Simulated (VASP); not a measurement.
# InAs (F-43m) in VASP: single point with PBEsol

Aim: the single point of InAs with PBEsol.

Program: VASP 6.6.1. These are calculated values, not measurements. Logs are shortened: lines on timing, memory, paths and dates and some standing lists are left out, and cuts for length are marked.

## Step 1: The cell of the first run

The structure is cubic, space group F-43m (No. 216). Conventional cell: a = 6.087 Å, b = 6.087 Å, c = 6.087 Å, α = 90.00°, β = 90.00°, γ = 90.00°. Within 3.5 Å of In (site symmetry -43m) lie 4 As at 2.64 Å. Within 3.5 Å of As (site symmetry -43m) lie 4 In at 2.64 Å.

## Step 2: Single point, PBEsol

POSCAR

```
InAs
1.0
    0.0000000000      3.0437484046      3.0437484046
    3.0437484046      0.0000000000      3.0437484046
    3.0437484046      3.0437484046      0.0000000000
In As
1 1
Direct
    0.0000000000      0.0000000000      0.0000000000
    0.2500000000      0.2500000000      0.2500000000
```

INCAR.step1

```
SYSTEM = InAs
ALGO = Normal ; EDIFF = 1E-6
ENCUT = 400 ; GGA = PS
GGA_COMPAT = .False. ; ISIF = 2
ISMEAR = 0 ; LASPH = .True.
LCHARG = .True. ; LORBIT = 11
LREAL = .False. ; LWAVE = .False.
NBANDS = 16 ; NEDOS = 2001
NELM = 120 ; PREC = Accurate
SIGMA = 0.1
```

KPOINTS.step1

```
k-points
0
Gamma
  12 12 12
  0 0 0
```

INCAR.step2

```
SYSTEM = InAs
ALGO = Normal ; EDIFF = 1E-6
ENCUT = 400 ; GGA = PS
GGA_COMPAT = .False. ; ICHARG = 11
ISIF = 2 ; ISMEAR = -5
LASPH = .True. ; LCHARG = .False.
LORBIT = 10 ; LREAL = .False.
LWAVE = .False. ; NEDOS = 1001
NELM = 120 ; PREC = Accurate
SIGMA = 0.1
```

KPOINTS.step2

```
k-points
0
Gamma
  18 18 18
  0 0 0
```

Potentials or basis: VASP PAW PBE potentials, release 64 (In_d, As).

Command:

```
$ cat potpaw_PBE.64/In_d/POTCAR potpaw_PBE.64/As/POTCAR > POTCAR
$ cp INCAR.step1 INCAR
$ cp KPOINTS.step1 KPOINTS
$ mpirun -np 1 vasp_std > vasp.out
$ cp INCAR.step2 INCAR
$ cp KPOINTS.step2 KPOINTS
$ mpirun -np 1 vasp_std > vasp.out
```

OUTCAR:

```text
SYSTEM = InAs
   EDIFF = 1E-6
   ENCUT = 400
   GGA = PS
   ICHARG = 11
   ISIF = 2
   ISMEAR = -5
   LASPH = .True.
   LORBIT = 10
   LREAL = .False.
   NELM = 120
   PREC = Accurate

 ion  position               nearest neighbor table
   1  0.000  0.000  0.000-   2 2.64   2 2.64   2 2.64   2 2.64
   2  0.250  0.250  0.250-   1 2.64   1 2.64   1 2.64   1 2.64

  LATTYP: Found a face centered cubic cell.
 ALAT       =     6.0874968092

  Lattice vectors:

 A1 = (   0.0000000000,   3.0437484046,   3.0437484046)
 A2 = (   3.0437484046,   0.0000000000,   3.0437484046)
 A3 = (   3.0437484046,   3.0437484046,   0.0000000000)

Analysis of symmetry for initial positions (statically):
=====================================================================
 Subroutine PRICEL returns:
 Original cell was already a primitive cell.

 Routine SETGRP: Setting up the symmetry group for a
 face centered cubic supercell.

 Subroutine GETGRP returns: Found 24 space group operations
 (whereof 24 operations were pure point group operations)
 out of a pool of 48 trial point group operations.

The static configuration has the point symmetry T_d .

Analysis of symmetry for dynamics (positions and initial velocities):
=====================================================================
 Subroutine PRICEL returns:
 Original cell was already a primitive cell.

 Routine SETGRP: Setting up the symmetry group for a
 face centered cubic supercell.

 Subroutine GETGRP returns: Found 24 space group operations
 (whereof 24 operations were pure point group operations)
 out of a pool of 48 trial point group operations.

The dynamic configuration has the point symmetry T_d .

 Subroutine INISYM returns: Found 24 space group operations
 (whereof 24 operations are pure point group operations),
 and found     1 'primitive' translations

----------------------------------------------------------------------------------------

                                     Primitive cell

  volume of cell :      56.3970

  direct lattice vectors                    reciprocal lattice vectors
     0.000000000  3.043748405  3.043748405    -0.164271133  0.164271133  0.164271133
     3.043748405  0.000000000  3.043748405     0.164271133 -0.164271133  0.164271133
     3.043748405  3.043748405  0.000000000     0.164271133  0.164271133 -0.164271133

  length of vectors
     4.304510274  4.304510274  4.304510274     0.284525949  0.284525949  0.284525949

  position of ions in fractional coordinates (direct lattice)
     0.000000000  0.000000000  0.000000000
     0.250000000  0.250000000  0.250000000

  ion indices of the primitive-cell ions
   primitive index   ion index
                 1           1
[... 90 lines left out ...]
   ISMEAR =    -5;   SIGMA  =   0.10  broadening in eV -4-tet -1-fermi 0-gaus
   EFERMI_NEDOS =   21; number of points for ismear=-14 and -15
   IALGO  =     38    algorithm
   IMIX   =      4    mixing-type and parameters
     AMIX     =   0.40;   BMIX     =  1.00
     AMIX_MAG =   1.60;   BMIX_MAG =  1.00
  volume/ion in A,a.u.               =      28.20       190.29
  Fermi-wavevector in a.u.,A,eV,Ry     =   1.118786  2.114198 17.030161  1.251681
  Thomas-Fermi vector in A             =   2.255420
   LORBIT       =     10    0 simple, 1 ext, 2 COOP (PROOUT), +10 PAW based schemes
   GGA     = PS    functional components
   LHFCALC =     F    Hartree Fock is set to
   AEXX    =    0.0000 exact exchange contribution
   IVDW    =     0    specifies the selected vdW correction
   LEPSILON=     F    determine dielectric tensor
   LRPA    =     F    only Hartree local field effects (RPA)
 non-spin polarized calculation
 Fermi weights with tetrahedron method with Bloechl corrections
  energy-cutoff  :      400.00
  volume of cell :       56.40
 maximum number of plane-waves:      1038

 number of electron      18.0000010 magnetization

 Free energy of the ion-electron system (eV)
  ---------------------------------------------------
  ext. energy  EPLUGINS =         0.00000000
  ---------------------------------------------------
  free energy    TOTEN  =        -8.49046944 eV

  energy without entropy =       -8.49046944  energy(sigma->0) =       -8.49046944

 E-fermi :   4.1735     XC(G=0):  -9.1972

 val. band max:        4.1724171649   @ k =   0.0000   0.0000   0.0000
 cond. band min:       4.1724175550   @ k =   0.0000   0.0000   0.0000
 fundamental gap:      0.0000003902
 Fermi energy:         4.1735270018

 k-point     1 :       0.0000    0.0000    0.0000
  band No.  band energies     occupation
      1     -10.1195      2.00000
      2     -10.1195      2.00000
      3     -10.1195      2.00000
      4      -9.9977      2.00000
      5      -9.9977      2.00000
      6      -7.5898      2.00000
      7       3.7888      2.00000
      8       4.1724      2.00000
      9       4.1724      2.00000
     10       4.1724      0.00001
     11       8.0199      0.00000
     12       8.0199      0.00000
     13       8.0199      0.00000
[... 354 lines left out ...]
  band No.  band energies     occupation
      1     -10.1814      2.00000
      2     -10.1032      2.00000
      3     -10.1002      2.00000
      4      -9.9992      2.00000
      5      -9.9949      2.00000
      6      -7.0169      2.00000
      7       0.5713      2.00000
      8       3.2800      2.00000
      9       3.7410      2.00000
     10       5.5437      0.00000
     11       8.6026      0.00000
     12       8.6131      0.00000
     13       9.2356      0.00000

 [... further k-points ...]
[... 5 lines left out ...]
  --------------------------------------------------------------------------------------
  -------------------------------------------------------------------------------------
  Total        0.0158327      0.0158327      0.0158327      0.0000000      0.0000000     -0.0000000
  in kB        0.4497884      0.4497884      0.4497884      0.0000000      0.0000000     -0.0000000
  external PRESSURE =       0.4497884 kB  Pullay stress =       0.0000000 kB

 VOLUME and BASIS-vectors are now :
 -----------------------------------------------------------------------------
  energy-cutoff  :      400.00
  volume of cell :       56.40
      direct lattice vectors                 reciprocal lattice vectors
     0.000000000  3.043748405  3.043748405    -0.164271133  0.164271133  0.164271133
     3.043748405  0.000000000  3.043748405     0.164271133 -0.164271133  0.164271133
     3.043748405  3.043748405  0.000000000     0.164271133  0.164271133 -0.164271133

 POSITION                                       TOTAL-FORCE (eV/Angst)
 -----------------------------------------------------------------------------------
      0.00000      0.00000      0.00000         0.000000      0.000000      0.000000
      1.52187      1.52187      1.52187        -0.000000     -0.000000     -0.000000
 -----------------------------------------------------------------------------------
    total drift:                               -0.000000     -0.000000      0.000000

  FREE ENERGIE OF THE ION-ELECTRON SYSTEM (eV)
  ---------------------------------------------------
  free  energy   TOTEN  =        -8.4904694415 eV

  energy  without entropy=       -8.4904694415  energy(sigma->0) =       -8.49046944

 total charge

# of ion       s       p       d       tot
------------------------------------------
    1        0.849   0.718   9.886  11.454
    2        1.225   1.547   0.021   2.794
--------------------------------------------------
tot          2.074   2.266   9.907  14.248
```

It took 82 s on 1 thread of Intel Xeon (Emerald Rapids), shared host; peak memory 0.23 GiB.

Results:

| Item | Value |
| --- | --- |
| Valence electrons inside the program's atomic spheres | In 11.45; As 2.79 |

Caveat: the PAW data sets were made with another functional, which shifts forces and pressure a little; spin-orbit coupling is left out, which moves the levels of the heavy elements.
